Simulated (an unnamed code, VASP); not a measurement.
# Ti3Al in VASP and in the unnamed code

INCAR

```
SYSTEM = Ti3Al
  ALGO = Fast
  EDIFF = 1E-6
  ENCUT = 520
  GGA = PS
  ISIF = 2
  ISMEAR = 0
  LASPH = .True.
  LCHARG = .False.
  LREAL = .False.
  LWAVE = .False.
  NBANDS = 28
  NELM = 100
  PREC = Accurate
  SIGMA = 0.1
```

KPOINTS

```
k-points
0
Gamma
  27 27 8
  0 0 0
```

File POSCAR:

```
Ti3Al
1.0
    2.8953889943      0.0000000000      0.0000000000
   -1.4476944972      2.5074804229      0.0000000000
    0.0000000000      0.0000000000      9.1383221274
Ti Al
3 1
Direct
    0.6666666667      0.3333333333      0.0000000000
    0.3333333333      0.6666666667      0.7511775950
    0.3333333333      0.6666666667      0.2488224050
    0.6666666667      0.3333333333      0.5000000000
```

Input for the unnamed code:

```yaml
crystal:
  lattice:
    - [2.8953889948, 0.0, 0.0]
    - [-1.4476944974, 2.5074804233, 0.0]
    - [0.0, 0.0, 9.1383221247]
  atoms:
    - { symbol: Ti, position: [0.6666666667, 0.3333333333, 0.0] }
    - { symbol: Ti, position: [0.3333333333, 0.6666666667, 0.751177595] }
    - { symbol: Ti, position: [0.3333333333, 0.6666666667, 0.248822405] }
    - { symbol: Al, position: [0.6666666667, 0.3333333333, 0.5] }
basis:
  ecutwfc: 420
kpoints:
  mp_grid: { grid: [27, 27, 8] }
hamiltonian:
  xc: pbesol
  pseudopotentials: { kind: paw, paw: { folder: soft_1 } }
scf:
  occupations: { method: gaussian, width: 0.1 }
output:
  forces: true
  stress: true
  eigenvalues: true
```

Alike in both runs: task single point; functional PBEsol; k mesh 27 × 27 × 8; occupations gaussian, width 0.1 eV; no spin polarisation.

|  | VASP | unnamed code |
| --- | --- | --- |
| version | VASP 6.6.1 | unnamed code |
| potentials or method | VASP PAW PBE potentials, release 64 (Ti_sv, Al) | scalar-relativistic, plane waves, PAW |
| plane-wave cutoff (eV) | 520 | 420 |
| valence electrons in the cell | 39 | 39 |

|  | VASP | unnamed code | unnamed code less VASP |
| --- | --- | --- | --- |
| gap on the k mesh at the Fermi level (eV) | none | none | - |
| pressure (GPa) | -0.1 | 0.0 | +0.07 |
| rms of the force components (eV/Å) | 0.008 | 0.001 | -0.0061 |

VASP's potentials were made for PBE, not for PBEsol, and the unnamed code warns of the same on its side. Atom by atom the forces differ by 0.006 eV/Å (rms over components). A gap of «none» marks a metal or a gap that the smearing closes. The functional is the same, so the differences come from potentials, cutoffs and numerics.

Time and hardware:

|  | VASP | unnamed code |
| --- | --- | --- |
| wall time | not given | 31 s |
| run on | 1 core | 2 threads |
| processor | Intel Xeon Platinum 8488C (Sapphire Rapids) | Intel Xeon Platinum 8259CL (Skylake/Cascade Lake) |
| launch command | `mpirun -np 1 vasp_std > vasp.out` | `dft run input.yaml --threads 2 --pin off --max-ram 5120MiB --backend cpu --events-out ev --progress --plain --runs-dir out` |

Each run was timed once on a host shared with other jobs, which can slow it. A time includes anything else that the run computed. The unnamed code was a development build. These times show the scale of the cost.
